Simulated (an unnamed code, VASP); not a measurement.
# CaS3: VASP beside the unnamed code

```
CELL_PARAMETERS angstrom
5.02638 0.00000 0.00000
0.00000 5.02638 0.00000
0.00000 0.00000 4.38790
ATOMIC_POSITIONS crystal
Ca 0.00000 0.00000 0.00000
S 0.50000 0.50000 0.00000
S 0.00000 0.50000 0.50000
S 0.50000 0.00000 0.50000
```

Change from the starting cell: species swapped into the Zr3Ag type (P4/mmm, No. 123).

Alike in both runs: task relaxation of cell and atoms; functional PBE; k mesh 4 × 4 × 4; occupations gaussian, width 0.1 eV; no spin polarisation.

|  | VASP | unnamed code |
| --- | --- | --- |
| version | VASP 6.6.1 | unnamed code |
| potentials or method | VASP PAW PBE potentials, release 64 (Ca_sv, S), cutoff 600 eV | scalar-relativistic, plane waves, PAW |
| valence electrons in the cell | 28 | 28 |

```tsv
	VASP	unnamed code	unnamed code less VASP
gap on the k mesh at the Fermi level, each at its own relaxed structure (eV)	none	none	-
relaxed volume (Å³/atom)	18.79	18.74	-0.052
relaxed cell length with the largest relative difference (Å)	3.539	3.508	-0.0315
```

A gap of «none» marks a metal or a gap that the smearing closes.

Noted on VASP's run: the volume moved by over 15 %.

Cost of the runs:

- unnamed code: 10 s of wall time on 1 thread of an Intel Xeon 6975P-C (Granite Rapids), started by `dft run input.yaml --threads 1 --pin off --max-ram 2048MiB --backend cpu --events-out ev --progress --plain --runs-dir out`.

Each time is that of a single run on a host shared with other jobs, which can slow it. The unnamed code's time covers its whole relaxation, of 7 steps. The unnamed code was a development build.
